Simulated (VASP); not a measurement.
The system is KCl.

```
CELL_PARAMETERS angstrom
0.00000 3.14485 3.14485
3.14485 0.00000 3.14485
3.14485 3.14485 0.00000
ATOMIC_POSITIONS crystal
K 0.00000 0.00000 0.00000
Cl 0.50000 0.50000 0.50000
```

Base run:

- Program: VASP 6.6.1
- Functional: r2SCAN
- Potentials or basis: VASP PAW PBE potentials, release 64 (K_sv, Cl)
- Cutoff: 550 eV
- k mesh: 6 × 6 × 6
- Occupations: gaussian, width 0.01 eV
- Spin: no spin polarisation

Its results: band gap on the k mesh 5.84 eV; pressure 0.0 GPa.

**Question.** The run is repeated on the same cell with these changes: functional from r2SCAN to PBE; cutoff from 550 eV to 500 eV. What comes out?

**Answer.** Band gap on the k mesh 5.19 eV; pressure 0.8 GPa.

Caveats: the PAW data sets were made with another functional, which shifts forces and pressure a little (at least some runs).

Wall times with 2 atoms in the input: PBE single point, 19 s; r2SCAN single point, 2.4 min. They ran on one MPI rank of AMD EPYC 7R43 (Zen 3). Launch command: `mpirun -np 1 vasp_std > vasp.out`. Each time covers all that its run computed. The hosts were shared with other jobs.
